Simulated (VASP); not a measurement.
# B3N (P-4m2) in VASP: single point with PBE

Aim: the single point of B3N with PBE.

All numbers are computed with VASP 6.6.1; they aren't measurements. Logs are shortened: lines on timing, memory, paths and dates and some standing lists are left out, and cuts for length are marked.

## Step 1: The cell of the first run

The structure is tetragonal, space group P-4m2 (No. 115). Conventional cell: a = 2.460 Å, b = 2.460 Å, c = 4.451 Å, α = 90.00°, β = 90.00°, γ = 90.00°. Within 2.0 Å of B (site symmetry 2mm) lie 2 N at 1.53 Å and 2 B at 1.80 Å. Within 2.5 Å of B (site symmetry -4m2) lie 8 B at 1.80 to 2.46 Å. Within 2.0 Å of N (site symmetry -4m2) lie 4 B at 1.53 Å.

## Step 2: Single point, PBE

Contents of INCAR:

```
PREC = Accurate ; ENCUT = 600
EDIFF = 1E-6 ; ISMEAR = 0
SIGMA = 0.1 ; LREAL = F
LASPH = T ; NELM = 120
ALGO = Normal ; ISIF = 2
LWAVE = F ; LCHARG = T
GGA = PE ; LELF = T
LVHAR = T ; NBANDS = 15
GGA_COMPAT = F
```

Contents of KPOINTS:

```
regular mesh
0
Gamma
  8 8 4
```

Contents of POSCAR:

```
B3N
1.0
    2.4598663650      0.0000000000      0.0000000000
    0.0000000000      2.4598663650      0.0000000000
    0.0000000000      0.0000000000      4.4512425856
B N
3 1
Direct
    0.5000000000      0.0000000000      0.7038034620
    0.0000000000      0.0000000000      0.0000000000
    0.0000000000      0.5000000000      0.2961965380
    0.5000000000      0.5000000000      0.5000000000
```

Potentials or basis: VASP PAW PBE potentials, release 64 (B, N).

Launch:

```sh
> cat potpaw_PBE.64/B/POTCAR potpaw_PBE.64/N/POTCAR > POTCAR
> mpirun -np 1 vasp_std > vasp.out
```

OUTCAR:

```text
PREC = Accurate
   ENCUT = 600
   EDIFF = 1E-6
   ISMEAR = 0
   LREAL = F
   LASPH = T
   NELM = 120
   ISIF = 2
   GGA = PE

 ion  position               nearest neighbor table
   1  0.500  0.000  0.704-   4 1.53   4 1.53   2 1.80   2 1.80
   2  0.000  0.000  0.000-   1 1.80   3 1.80   3 1.80   1 1.80
   3  0.000  0.500  0.296-   4 1.53   4 1.53   2 1.80   2 1.80
   4  0.500  0.500  0.500-   1 1.53   3 1.53   1 1.53   3 1.53

  LATTYP: Found a simple tetragonal cell.
 ALAT       =     2.4598663650
 C/A-ratio  =     1.8095465058

  Lattice vectors:

 A1 = (   2.4598663650,   0.0000000000,   0.0000000000)
 A2 = (   0.0000000000,   2.4598663650,   0.0000000000)
 A3 = (   0.0000000000,   0.0000000000,   4.4512425856)

Analysis of symmetry for initial positions (statically):
=====================================================================
 Subroutine PRICEL returns:
 Original cell was already a primitive cell.

 Routine SETGRP: Setting up the symmetry group for a
 simple tetragonal supercell.

 Subroutine GETGRP returns: Found  8 space group operations
 (whereof  8 operations were pure point group operations)
 out of a pool of 16 trial point group operations.

The static configuration has the point symmetry D_2d.

Analysis of symmetry for dynamics (positions and initial velocities):
=====================================================================
 Subroutine PRICEL returns:
 Original cell was already a primitive cell.

 Routine SETGRP: Setting up the symmetry group for a
 simple tetragonal supercell.

 Subroutine GETGRP returns: Found  8 space group operations
 (whereof  8 operations were pure point group operations)
 out of a pool of 16 trial point group operations.

The dynamic configuration has the point symmetry D_2d.

 Subroutine INISYM returns: Found  8 space group operations
 (whereof  8 operations are pure point group operations),
 and found     1 'primitive' translations

----------------------------------------------------------------------------------------

                                     Primitive cell

  volume of cell :      26.9342

  direct lattice vectors                    reciprocal lattice vectors
     2.459866365  0.000000000  0.000000000     0.406526149  0.000000000  0.000000000
     0.000000000  2.459866365  0.000000000     0.000000000  0.406526149  0.000000000
     0.000000000  0.000000000  4.451242586     0.000000000  0.000000000  0.224656370

  length of vectors
     2.459866365  2.459866365  4.451242586     0.406526149  0.406526149  0.224656370

  position of ions in fractional coordinates (direct lattice)
     0.500000000  0.000000000  0.703803462
     0.000000000  0.000000000  0.000000000
     0.000000000  0.500000000  0.296196538
     0.500000000  0.500000000  0.500000000

  ion indices of the primitive-cell ions
   primitive index   ion index
                 1           1
                 2           2
                 3           3
                 4           4

----------------------------------------------------------------------------------------

 KPOINTS: regular mesh

Automatic generation of k-mesh.
 Grid dimensions read from file:
 generate k-points for:    8    8    4

 Generating k-lattice:

  Cartesian coordinates                     Fractional coordinates (reciprocal lattice)
     0.050815769  0.000000000  0.000000000     0.125000000  0.000000000  0.000000000
     0.000000000  0.050815769  0.000000000     0.000000000  0.125000000  0.000000000
     0.000000000  0.000000000  0.056164092     0.000000000  0.000000000  0.250000000

  Length of vectors
     0.050815769  0.050815769  0.056164092

  Shift w.r.t. Gamma in fractional coordinates (k-lattice)
     0.000000000  0.000000000  0.000000000

 Subroutine IBZKPT returns following result:
 ===========================================

 Found     45 irreducible k-points:

 Following reciprocal coordinates:
            Coordinates               Weight
  0.000000  0.000000  0.000000      1.000000
  0.125000  0.000000  0.000000      4.000000
  0.250000  0.000000  0.000000      4.000000
  0.375000  0.000000  0.000000      4.000000
  0.500000  0.000000  0.000000      2.000000
  0.125000  0.125000  0.000000      4.000000
[... 16 lines left out ...]
  0.375000  0.125000  0.250000     16.000000
  0.500000  0.125000  0.250000      8.000000
 [... further k-points ...]
   k-points           NKPTS =     45   k-points in BZ     NKDIM =     45   number of bands    NBANDS=     15
   number of dos      NEDOS =    301   number of ions     NIONS =      4
   total plane-waves  NPLWV =  14400
   dimension x,y,z NGX =    20 NGY =   20 NGZ =   36
   dimension x,y,z NGXF=    40 NGYF=   40 NGZF=   72
   ions per type =               3   1
   NGX,Y,Z   is equivalent  to a cutoff of  13.52, 13.52, 13.45 a.u.
   NGXF,Y,Z  is equivalent  to a cutoff of  27.03, 27.03, 26.89 a.u.
 SYSTEM =  unknown system
   PREC   = accura    normal or accurate (medium, high low for compatibility)
   ISTART =      0    job   : 0-new  1-cont  2-samecut
   ICHARG =      2    charge: 1-file 2-atom 10-const
   ISPIN  =      1    spin polarized calculation?
   LNONCOLLINEAR =      F non collinear calculations
   LSORBIT =      F    spin-orbit coupling
   LASPH  =      T    aspherical Exc in radial PAW
   ENCUT  =  600.0 eV  44.10 Ry    6.64 a.u.   4.91  4.91  8.89*2*pi/ulx,y,z
   NELM   =    120;   NELMIN=  2; NELMDL= -5     # of ELM steps
   EDIFF  = 0.1E-05   stopping-criterion for ELM
   LREAL  =      F    real-space projection
   EDIFFG = 0.1E-04   stopping-criterion for IOM
   NSW    =      0    number of steps for IOM
   IBRION =     -1    ionic relax: 0-MD 1-quasi-New 2-CG
   NFREE  =      0    steps in history (QN), initial steepest desc. (CG)
   ISIF   =      2    stress and relaxation
   ISYM   =      2    0-nonsym 1-usesym 2-fastsym
   POTIM  = 0.5000    time-step for ionic-motion
   TEBEG  =    0.0;   TEEND  =   0.0 temperature during run
   PSTRESS=    0.0 pullay stress
   NELECT =      14.0000    total number of electrons
   NUPDOWN=      -1.0000    fix difference up-down
   EMIN   =  10.00;   EMAX   =-10.00  energy-range for DOS
   EFERMI =   0.00;   METHOD = LEGACY
   ISMEAR =     0;   SIGMA  =   0.10  broadening in eV -4-tet -1-fermi 0-gaus
   EFERMI_NEDOS =   21; number of points for ismear=-14 and -15
   IALGO  =     38    algorithm
   IMIX   =      4    mixing-type and parameters
     AMIX     =   0.40;   BMIX     =  1.00
     AMIX_MAG =   1.60;   BMIX_MAG =  1.00
  volume/ion in A,a.u.               =       6.73        45.44
  Fermi-wavevector in a.u.,A,eV,Ry     =   1.316283  2.487415 23.573482  1.732602
  Thomas-Fermi vector in A             =   2.446406
   LORBIT       =      0    0 simple, 1 ext, 2 COOP (PROOUT), +10 PAW based schemes
   GGA     = PE    functional components
   LHFCALC =     F    Hartree Fock is set to
   AEXX    =    0.0000 exact exchange contribution
   IVDW    =     0    specifies the selected vdW correction
   LEPSILON=     F    determine dielectric tensor
   LRPA    =     F    only Hartree local field effects (RPA)
 non-spin polarized calculation
 Gauss-broadening in eV      SIGMA  =   0.10
  energy-cutoff  :      600.00
  volume of cell :       26.93
 maximum number of plane-waves:       924
 NGX is ok and might be reduce to    20

 number of electron      14.0000001 magnetization

 Free energy of the ion-electron system (eV)
  ---------------------------------------------------
  ext. energy  EPLUGINS =         0.00000000
  ---------------------------------------------------
  free energy    TOTEN  =       -29.70584820 eV

  energy without entropy =      -29.70546926  energy(sigma->0) =      -29.70565873

 E-fermi :   6.9348     XC(G=0): -12.1716

 val. band max:        6.7869709463   @ k =   0.2500   0.1250   0.0000
 cond. band min:       7.0615334141   @ k =   0.5000   0.2500   0.0000
 fundamental gap:      0.2745624677
 Fermi energy:         6.9348233820

 k-point     1 :       0.0000    0.0000    0.0000
  band No.  band energies     occupation
      1     -13.2766      2.00000
      2      -4.2266      2.00000
      3      -3.6991      2.00000
      4       2.7487      2.00000
      5       2.7487      2.00000
      6       5.8754      2.00000
      7      11.9083      0.00000
      8      11.9083      0.00000
      9      12.5240      0.00000
     10      14.7317      0.00000
     11      14.7317      0.00000
     12      15.6931      0.00000
     13      18.4421      0.00000
     14      19.3386      0.00000
     15      23.5739      0.00000

 k-point     2 :       0.1250    0.0000    0.0000
  band No.  band energies     occupation
      1     -13.0275      2.00000
      2      -3.9587      2.00000
      3      -3.4482      2.00000
      4       1.4207      2.00000
      5       2.9124      2.00000
      6       5.5691      2.00000
      7       9.8563      0.00000
      8      11.9648      0.00000
      9      13.4071      0.00000
     10      14.2559      0.00000
     11      15.0115      0.00000
     12      16.7702      0.00000
     13      19.4063      0.00000
     14      19.9342      0.00000
     15      23.1513      0.00000
[... 365 lines left out ...]
      3      -2.8107      2.00000
      4       0.5568      2.00000
      5       2.5044      2.00000
      6       2.8012      2.00000
      7       4.8510      2.00000
      8      10.1825      0.00000
      9      12.7879      0.00000
     10      15.3463      0.00000
     11      16.7876      0.00000
     12      18.6952      0.00000
     13      19.2137      0.00000
     14      20.1818      0.00000
     15      21.7757      0.00000

 k-point    24 :       0.5000    0.1250    0.2500
  band No.  band energies     occupation
      1     -10.5568      2.00000
      2      -4.5947      2.00000
      3      -1.6755      2.00000
      4      -0.3346      2.00000
      5       2.6341      2.00000
      6       3.0495      2.00000
      7       3.8753      2.00000
      8      10.2876      0.00000
      9      12.6740      0.00000
     10      14.9893      0.00000
     11      17.4403      0.00000
     12      18.0029      0.00000
     13      19.2413      0.00000
     14      19.9103      0.00000
     15      21.3073      0.00000

 [... further k-points ...]

------------------------ aborting loop because EDIFF is reached ----------------------------------------

  FORCE on cell =-STRESS in cart. coord.  units (eV):
  Direction    XX          YY          ZZ          XY          YZ          ZX
  --------------------------------------------------------------------------------------
  -------------------------------------------------------------------------------------
  Total       -0.1408625     -0.1408625      0.4075538      0.0000000      0.0000000      0.0000000
  in kB       -8.3791811     -8.3791811     24.2432694      0.0000000      0.0000000      0.0000000
  external PRESSURE =       2.4949690 kB  Pullay stress =       0.0000000 kB

 VOLUME and BASIS-vectors are now :
 -----------------------------------------------------------------------------
  energy-cutoff  :      600.00
  volume of cell :       26.93
      direct lattice vectors                 reciprocal lattice vectors
     2.459866365  0.000000000  0.000000000     0.406526149  0.000000000  0.000000000
     0.000000000  2.459866365  0.000000000     0.000000000  0.406526149  0.000000000
     0.000000000  0.000000000  4.451242586     0.000000000  0.000000000  0.224656370

 POSITION                                       TOTAL-FORCE (eV/Angst)
 -----------------------------------------------------------------------------------
      1.22993      0.00000      3.13280        -0.000000     -0.000000      0.229211
      0.00000      0.00000      0.00000        -0.000000     -0.000000      0.000000
      0.00000      1.22993      1.31844         0.000000     -0.000000     -0.229211
      1.22993      1.22993      2.22562        -0.000000      0.000000      0.000000
 -----------------------------------------------------------------------------------
    total drift:                                0.000000      0.000000      0.000000

  FREE ENERGIE OF THE ION-ELECTRON SYSTEM (eV)
  ---------------------------------------------------
  free  energy   TOTEN  =       -29.7058481959 eV

  energy  without entropy=      -29.7054692565  energy(sigma->0) =      -29.70565873
```

It took 15 s on 1 thread of Intel Xeon (Emerald Rapids), shared host; peak memory 0.14 GiB.

Results:

```
Free energy            : -29.7058 eV
Pressure               : 0.2 GPa
Largest force          : 0.229 eV/Å
Band gap on the k mesh : zero (bands 7 and 8 overlap by 8.79 eV)
```

Forces in eV/Å, atoms in the order of the input:
```
B    0.000  0.000  0.229
B    0.000  0.000  0.000
B    0.000  0.000 -0.229
N    0.000  0.000  0.000
```

Stress tensor (GPa, compression positive):
```
-0.84  0.00  0.00
 0.00 -0.84  0.00
 0.00  0.00  2.42
```

Levels at points of the mesh, in eV from the Fermi level:
| k point | band 3 | band 4 | band 5 | band 6 | band 7 | band 8 | band 9 | band 10 | band 11 | band 12 |
| --- | --- | --- | --- | --- | --- | --- | --- | --- | --- | --- |
| (0.00, 0.00, 0.00) | -10.63 | -4.19 | -4.19 | -1.06 | 4.97 | 4.97 | 5.59 | 7.80 | 7.80 | 8.76 |
| (0.50, 0.00, 0.00) | -7.84 | -6.34 | -5.94 | -4.62 | -2.89 | 5.07 | 7.39 | 9.18 | 10.98 | 11.78 |
| (0.50, 0.50, 0.00) | -8.87 | -6.87 | -5.54 | -3.30 | -3.30 | -2.37 | 4.23 | 4.66 | 5.97 | 5.97 |
| (0.00, 0.00, 0.50) | -5.25 | -5.03 | -4.07 | -4.07 | 3.45 | 3.45 | 6.29 | 8.74 | 11.29 | 12.01 |
| (0.50, 0.00, 0.50) | -9.38 | -8.27 | -3.11 | -2.88 | -2.03 | 4.17 | 5.25 | 6.86 | 10.97 | 10.99 |
| (0.50, 0.50, 0.50) | -8.75 | -7.20 | -4.63 | -4.02 | -3.81 | -3.81 | 7.39 | 8.11 | 8.57 | 8.57 |

The gap in the log of VASP goes by the Fermi energy; the results here count the filled bands.